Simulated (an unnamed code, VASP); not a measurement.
## TiSi: VASP beside the unnamed code

```xyz
8
Lattice="3.6180 0.0000 0.0000 0.0000 6.4920 0.0000 0.0000 0.0000 4.9730" Properties=species:S:1:pos:R:3 pbc="T T T"
Ti    0.0000    3.2460    0.0000
Ti    1.8090    3.2460    2.4865
Ti    1.8090    0.0000    2.4865
Ti    0.0000    0.0000    0.0000
Si    0.0000    4.9729    3.1081
Si    0.0000    1.5191    3.1081
Si    1.8090    1.8697    0.3879
Si    1.8090    4.6223    0.3879
```

Alike in both runs: task single point; functional r2SCAN; k mesh 10 × 6 × 8; occupations gaussian, width 0.1 eV; no spin polarisation.

|  | VASP | unnamed code |
| --- | --- | --- |
| version | VASP 6.6.1 | unnamed code |
| potentials or method | VASP PAW PBE potentials, release 64 (Ti_sv, Si), cutoff 520 eV | scalar-relativistic, plane waves, PAW |
| valence electrons in the cell | 64 | 64 |

```tsv
	VASP	unnamed code	unnamed code less VASP
gap on the k mesh at the Fermi level (eV)	none	none	-
pressure (GPa)	17.0	16.7	-0.38
traceless stress, the component that is largest in VASP (GPa)	-12.62	-12.67	-0.053
rms of the force components (eV/Å)	1.350	1.340	-0.0095
```

VASP's potentials were made for PBE, not for r2SCAN. Atom by atom the forces differ by 0.011 eV/Å (rms over components). A gap of «none» marks a metal or a gap that the smearing closes.

Time and hardware:

- unnamed code: 71 s of wall time on 2 threads of an Arm Neoverse V2, started by `dft run input.yaml --threads 2 --pin off --max-ram 5120MiB --backend cpu --events-out ev --progress --plain --runs-dir out`.

Each time is that of a single run on a shared host, so it is rough. A time includes anything else that the run computed. The unnamed code was a development build. These times show the scale of the cost.
